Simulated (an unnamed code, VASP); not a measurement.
HfO2 in VASP and in the unnamed code

```
Hf O
1.0
     4.88037    0.00000    0.00000
     0.00000    4.88037    0.00000
     0.38852    0.00000    3.23768
Hf O
2 4
Direct
  0.00000 0.00000 0.00000
  0.50000 0.50000 0.50000
  0.19694 0.80681 0.48585
  0.30306 0.30681 0.01415
  0.69694 0.69319 0.98585
  0.80306 0.19319 0.51415
```

Change from the starting cell: shear of c along a, cell held, atoms relaxed: +12.0 %.

Alike in both runs: task relaxation of the atoms; functional PBE; k mesh 6 × 6 × 8; occupations gaussian, width 0.02 eV; no spin polarisation.

|  | VASP | unnamed code |
| --- | --- | --- |
| version | VASP 6.6.1 | unnamed code |
| potentials or method | VASP PAW PBE potentials, release 64 (Hf_pv, O) | scalar-relativistic, plane waves, PAW |
| plane-wave cutoff (eV) | 520 | 420 |
| valence electrons in the cell | 44 | 76 |

```csv
,VASP,unnamed code,unnamed code less VASP
"gap on the k mesh at the Fermi level, each at its own relaxed structure (eV)",3.58,3.62,+0.035
```

VASP's potentials hold 44 valence electrons a cell and the unnamed code's 76, so a difference there can come from the potentials and not from the codes. The unnamed code's warnings: stress scf threshold loose.

Neither program's run includes spin-orbit coupling.

Time and hardware:

|  | VASP | unnamed code |
| --- | --- | --- |
| wall time | not given | 68 s |
| run on | 2 cores (one MPI rank each) | 1 thread |
| processor | Intel Xeon Platinum 8488C (Sapphire Rapids) | Arm Neoverse V2 |
| launch command | `mpirun -np 2 vasp_std > vasp.out` | `dft run input.yaml --threads 1 --pin off --max-ram 2560MiB --backend cpu --events-out ev --progress --plain --runs-dir out` |

Each time is that of a single run on a shared host, so it is rough. The unnamed code's time covers its whole relaxation, of 4 steps. The unnamed code was a development build.
